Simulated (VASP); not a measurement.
# ZrSeS in VASP: single point with r2SCAN

Aim: the single point of ZrSeS with r2SCAN.

Everything below comes from runs of VASP 6.6.1. Logs are shortened: lines on timing, memory, paths and dates and some standing lists are left out, and cuts for length are marked.

### 1 The cell of the first run

The cell holds a slab with vacuum, 3 atoms: a = 3.643 Å, b = 3.643 Å, c = 31.134 Å, α = 90.00°, β = 90.00°, γ = 120.00°.

### 2 Single point, r2SCAN

POSCAR

```
ZrSeS
1.0
    3.6434774570      0.0000000000      0.0000000000
   -1.8217387285      3.1553440359      0.0000000000
    0.0000000000      0.0000000000     31.1341523584
Zr S Se
1 1 1
Direct
    0.3333333333      0.6666666667      0.2915669928
    0.6666666667      0.3333333333      0.3397011624
    0.6666666667      0.3333333333      0.2359467183
```

INCAR.step1

```
SYSTEM = ZrSeS
PREC = Accurate ; ENCUT = 520
ISMEAR = 0 ; SIGMA = 0.01
LREAL = .False. ; LASPH = .True.
NELM = 80 ; LDIPOL = .True.
IDIPOL = 3 ; DIPOL = 0.5 0.5 0.289
NBANDS = 19 ; GGA = PE
ALGO = Normal ; EDIFF = 1E-4
LWAVE = .True. ; LCHARG = .False.
```

INCAR.step2

```
SYSTEM = ZrSeS
PREC = Accurate ; ENCUT = 520
EDIFF = 1E-6 ; ISMEAR = 0
SIGMA = 0.01 ; LREAL = .False.
LASPH = .True. ; NELM = 80
ALGO = Normal ; ISIF = 2
LWAVE = .False. ; LCHARG = .False.
LDIPOL = .True. ; IDIPOL = 3
DIPOL = 0.5 0.5 0.289 ; METAGGA = R2SCAN
LMIXTAU = .True. ; NBANDS = 19
ISTART = 1
```

KPOINTS

```
Automatic mesh
0
Gamma
  6 6 1
  0 0 0
```

Potentials or basis: VASP PAW PBE potentials, release 64 (Zr_sv, S, Se).

Command:

```
cat potpaw_PBE.64/Zr_sv/POTCAR potpaw_PBE.64/S/POTCAR potpaw_PBE.64/Se/POTCAR > POTCAR
cp INCAR.step1 INCAR
mpirun -np 1 vasp_std > vasp.out
cp INCAR.step2 INCAR
mpirun -np 1 vasp_std > vasp.out
```

OUTCAR:

```text
SYSTEM = ZrSeS
   PREC = Accurate
   ENCUT = 520
   EDIFF = 1E-6
   ISMEAR = 0
   LREAL = .False.
   LASPH = .True.
   NELM = 80
   ISIF = 2
   METAGGA = R2SCAN
   ISTART = 1

 ion  position               nearest neighbor table
   1  0.333  0.667  0.292-   2 2.58   2 2.58   2 2.58   3 2.72   3 2.72   3 2.72
   2  0.667  0.333  0.340-   1 2.58   1 2.58   1 2.58
   3  0.667  0.333  0.236-   1 2.72   1 2.72   1 2.72

  LATTYP: Found a hexagonal cell.
 ALAT       =     3.6434774570
 C/A-ratio  =     8.5451749670

  Lattice vectors:

 A1 = (   3.6434774570,   0.0000000000,   0.0000000000)
 A2 = (  -1.8217387285,   3.1553440359,   0.0000000000)
 A3 = (   0.0000000000,   0.0000000000,  31.1341523584)

Analysis of symmetry for initial positions (statically):
=====================================================================
 Subroutine PRICEL returns:
 Original cell was already a primitive cell.

 Routine SETGRP: Setting up the symmetry group for a
 hexagonal supercell.

 Subroutine GETGRP returns: Found  6 space group operations
 (whereof  6 operations were pure point group operations)
 out of a pool of 24 trial point group operations.

The static configuration has the point symmetry C_3v.

Analysis of symmetry for dynamics (positions and initial velocities):
=====================================================================
 Subroutine PRICEL returns:
 Original cell was already a primitive cell.

 Routine SETGRP: Setting up the symmetry group for a
 hexagonal supercell.

 Subroutine GETGRP returns: Found  6 space group operations
 (whereof  6 operations were pure point group operations)
 out of a pool of 24 trial point group operations.

The dynamic configuration has the point symmetry C_3v.

 Subroutine INISYM returns: Found  6 space group operations
 (whereof  6 operations are pure point group operations),
 and found     1 'primitive' translations

----------------------------------------------------------------------------------------

                                     Primitive cell

  volume of cell :     357.9314

  direct lattice vectors                    reciprocal lattice vectors
     3.643477457  0.000000000  0.000000000     0.274463068  0.158461326  0.000000000
    -1.821738728  3.155344036  0.000000000     0.000000000  0.316922652  0.000000000
     0.000000000  0.000000000 31.134152358     0.000000000  0.000000000  0.032119069

  length of vectors
     3.643477457  3.643477457 31.134152358     0.316922652  0.316922652  0.032119069

  position of ions in fractional coordinates (direct lattice)
     0.333333333  0.666666667  0.291566993
     0.666666667  0.333333333  0.339701162
     0.666666667  0.333333333  0.235946718

  ion indices of the primitive-cell ions
   primitive index   ion index
                 1           1
                 2           2
                 3           3

----------------------------------------------------------------------------------------

 KPOINTS: Automatic mesh

Automatic generation of k-mesh.
 Grid dimensions read from file:
 generate k-points for:    6    6    1

 Generating k-lattice:

  Cartesian coordinates                     Fractional coordinates (reciprocal lattice)
     0.045743845  0.026410221  0.000000000     0.166666667 -0.000000000  0.000000000
     0.000000000  0.052820442  0.000000000     0.000000000  0.166666667  0.000000000
     0.000000000  0.000000000  0.032119069     0.000000000  0.000000000  1.000000000

  Length of vectors
     0.052820442  0.052820442  0.032119069

  Shift w.r.t. Gamma in fractional coordinates (k-lattice)
     0.000000000  0.000000000  0.000000000

 Subroutine IBZKPT returns following result:
 ===========================================

 Found      7 irreducible k-points:

 Following reciprocal coordinates:
            Coordinates               Weight
  0.000000  0.000000  0.000000      1.000000
  0.166667  0.000000  0.000000      6.000000
  0.333333 -0.000000  0.000000      6.000000
  0.500000  0.000000  0.000000      3.000000
  0.166667  0.166667  0.000000      6.000000
  0.333333  0.166667  0.000000     12.000000
  0.333333  0.333333  0.000000      2.000000
   k-points           NKPTS =      7   k-points in BZ     NKDIM =      7   number of bands    NBANDS=     19
   number of dos      NEDOS =    301   number of ions     NIONS =      3
   total plane-waves  NPLWV = 188160
   dimension x,y,z NGX =    28 NGY =   28 NGZ =  240
   dimension x,y,z NGXF=    56 NGYF=   56 NGZF=  480
   ions per type =               1   1   1
   NGX,Y,Z   is equivalent  to a cutoff of  12.78, 12.78, 12.82 a.u.
   NGXF,Y,Z  is equivalent  to a cutoff of  25.55, 25.55, 25.63 a.u.
 SYSTEM =  ZrSeS
   PREC   = accura    normal or accurate (medium, high low for compatibility)
   ISTART =      1    job   : 0-new  1-cont  2-samecut
   ICHARG =      0    charge: 1-file 2-atom 10-const
   ISPIN  =      1    spin polarized calculation?
   LNONCOLLINEAR =      F non collinear calculations
   LSORBIT =      F    spin-orbit coupling
   LASPH  =      T    aspherical Exc in radial PAW
   ENCUT  =  520.0 eV  38.22 Ry    6.18 a.u.   6.77  6.77 57.89*2*pi/ulx,y,z
   NELM   =     80;   NELMIN=  2; NELMDL=  0     # of ELM steps
   EDIFF  = 0.1E-05   stopping-criterion for ELM
   LREAL  =      F    real-space projection
   EDIFFG = 0.1E-04   stopping-criterion for IOM
   NSW    =      0    number of steps for IOM
   IBRION =     -1    ionic relax: 0-MD 1-quasi-New 2-CG
   NFREE  =      0    steps in history (QN), initial steepest desc. (CG)
   ISIF   =      2    stress and relaxation
   ISYM   =      2    0-nonsym 1-usesym 2-fastsym
   POTIM  = 0.5000    time-step for ionic-motion
   TEBEG  =    0.0;   TEEND  =   0.0 temperature during run
   PSTRESS=    0.0 pullay stress
   NELECT =      24.0000    total number of electrons
   NUPDOWN=      -1.0000    fix difference up-down
   EMIN   =  10.00;   EMAX   =-10.00  energy-range for DOS
   EFERMI =   0.00;   METHOD = LEGACY
   ISMEAR =     0;   SIGMA  =   0.01  broadening in eV -4-tet -1-fermi 0-gaus
   EFERMI_NEDOS =   21; number of points for ismear=-14 and -15
   IALGO  =     38    algorithm
   IMIX   =      4    mixing-type and parameters
     AMIX     =   0.40;   BMIX     =  1.00
     AMIX_MAG =   1.60;   BMIX_MAG =  1.00
  volume/ion in A,a.u.               =     119.31       805.15
  Fermi-wavevector in a.u.,A,eV,Ry     =   0.665087  1.256833  6.018416  0.442341
  Thomas-Fermi vector in A             =   1.738974
   LORBIT       =      0    0 simple, 1 ext, 2 COOP (PROOUT), +10 PAW based schemes
   METAGGA = R2SCAN    functional components
   LHFCALC =     F    Hartree Fock is set to
   AEXX    =    0.0000 exact exchange contribution
   IVDW    =     0    specifies the selected vdW correction
   LEPSILON=     F    determine dielectric tensor
   LRPA    =     F    only Hartree local field effects (RPA)
 non-spin polarized calculation
 Gauss-broadening in eV      SIGMA  =   0.01
  energy-cutoff  :      520.00
  volume of cell :      357.93
 maximum number of plane-waves:      9670
 NGX is ok and might be reduce to    28
   NGX = 13   NGY = 13   NGZ =115

 number of electron      24.0000001 magnetization

 dipolmoment           0.000000      0.000000     -0.005889 electrons x Angstroem

 Free energy of the ion-electron system (eV)
  ---------------------------------------------------
  ext. energy  EPLUGINS =         0.00000000
  ---------------------------------------------------
  free energy    TOTEN  =       -49.52743839 eV

  energy without entropy =      -49.52743839  energy(sigma->0) =      -49.52743839

 E-fermi :  -4.5971     XC(G=0):  -2.2306

 val. band max:       -4.7491137565   @ k =   0.1667   0.1667   0.0000
 cond. band min:      -3.4547160226   @ k =   0.3333  -0.0000   0.0000
 fundamental gap:      1.2943977339
 Fermi energy:        -4.5970755551

 k-point     1 :       0.0000    0.0000    0.0000
  band No.  band energies     occupation
      1     -55.0341      2.00000
      2     -32.3335      2.00000
      3     -32.2828      2.00000
      4     -32.2828      2.00000
      5     -17.6244      2.00000
      6     -16.4894      2.00000
[... 11 lines left out ...]
     18       0.5948      0.00000
     19       2.1105      0.00000

 k-point     2 :       0.1667    0.0000    0.0000
  band No.  band energies     occupation
      1     -55.0288      2.00000
      2     -32.3524      2.00000
      3     -32.3166      2.00000
      4     -32.2979      2.00000
      5     -17.3847      2.00000
      6     -16.4272      2.00000
[... 11 lines left out ...]
     18       1.8839      0.00000
     19       2.5602      0.00000

 k-point     3 :       0.3333   -0.0000    0.0000
  band No.  band energies     occupation
      1     -55.0182      2.00000
      2     -32.4877      2.00000
      3     -32.3278      2.00000
      4     -32.2837      2.00000
      5     -16.8826      2.00000
      6     -16.2791      2.00000
[... 11 lines left out ...]
     18       3.1723      0.00000
     19       3.7126      0.00000

 k-point     4 :       0.5000    0.0000    0.0000
  band No.  band energies     occupation
      1     -55.0128      2.00000
      2     -32.5539      2.00000
      3     -32.3427      2.00000
      4     -32.2670      2.00000
      5     -16.6309      2.00000
      6     -16.1751      2.00000
[... 11 lines left out ...]
     18       2.4995      0.00000
     19       4.0437      0.00000

 k-point     5 :       0.1667    0.1667    0.0000
  band No.  band energies     occupation
      1     -55.0208      2.00000
      2     -32.4419      2.00000
      3     -32.3330      2.00000
      4     -32.2920      2.00000
      5     -17.0108      2.00000
      6     -16.3196      2.00000
[... 11 lines left out ...]
     18       3.1168      0.00000
     19       3.3963      0.00000

 k-point     6 :       0.3333    0.1667    0.0000
  band No.  band energies     occupation
      1     -55.0128      2.00000
      2     -32.5213      2.00000
      3     -32.3766      2.00000
      4     -32.2671      2.00000
      5     -16.6334      2.00000
      6     -16.1715      2.00000
[... 11 lines left out ...]
     18       3.2641      0.00000
     19       4.3560      0.00000

 k-point     7 :       0.3333    0.3333    0.0000
  band No.  band energies     occupation
      1     -55.0102      2.00000
      2     -32.4981      2.00000
      3     -32.4415      2.00000
      4     -32.2588      2.00000
      5     -16.5180      2.00000
      6     -16.0988      2.00000
[... 11 lines left out ...]
     18       3.2122      0.00000
     19       4.0071      0.00000

------------------------ aborting loop because EDIFF is reached ----------------------------------------

 vacuum level on the upper side and lower side of the slab       (xc-potential included)        -0.047         0.043

  FORCE on cell =-STRESS in cart. coord.  units (eV):
  Direction    XX          YY          ZZ          XY          YZ          ZX
  --------------------------------------------------------------------------------------
  -------------------------------------------------------------------------------------
  Total        0.0058812      0.0058812     -0.0136001      0.0000000      0.0000000     -0.0000000
  in kB        0.0263255      0.0263255     -0.0608768      0.0000000      0.0000000     -0.0000000
  external PRESSURE =      -0.0027419 kB  Pullay stress =       0.0000000 kB

 VOLUME and BASIS-vectors are now :
 -----------------------------------------------------------------------------
  energy-cutoff  :      520.00
  volume of cell :      357.93
      direct lattice vectors                 reciprocal lattice vectors
     3.643477457  0.000000000  0.000000000     0.274463068  0.158461326  0.000000000
    -1.821738728  3.155344036  0.000000000     0.000000000  0.316922652  0.000000000
     0.000000000  0.000000000 31.134152358     0.000000000  0.000000000  0.032119069

 POSITION                                       TOTAL-FORCE (eV/Angst)
 -----------------------------------------------------------------------------------
     -0.00000      2.10356      9.07769         0.000000      0.000000     -0.004892
      1.82174      1.05178     10.57631        -0.000000     -0.000000      0.002624
      1.82174      1.05178      7.34600         0.000000     -0.000000      0.002267
 -----------------------------------------------------------------------------------
    total drift:                                0.000000      0.000000     -0.001687

  FREE ENERGIE OF THE ION-ELECTRON SYSTEM (eV)
  ---------------------------------------------------
  free  energy   TOTEN  =       -49.5274383923 eV

  energy  without entropy=      -49.5274383923  energy(sigma->0) =      -49.52743839

 vacuum level on the upper side and lower side of the slab         2.114         2.205
```

Wall time 13 min (1 thread of Intel Xeon 8259CL, shared host); peak memory 0.53 GiB.

Results:

- Free energy: -49.5274 eV
- Largest force: 0.005 eV/Å
- Band gap on the k mesh: 1.29 eV, indirect (least direct gap 1.46 eV)

Forces in eV/Å, atoms in the order of the input:
```
Zr   0.000  0.000 -0.005
S    0.000  0.000  0.003
Se   0.000  0.000  0.002
```

Caveat: the PAW data sets were made with another functional, which shifts forces and pressure a little.
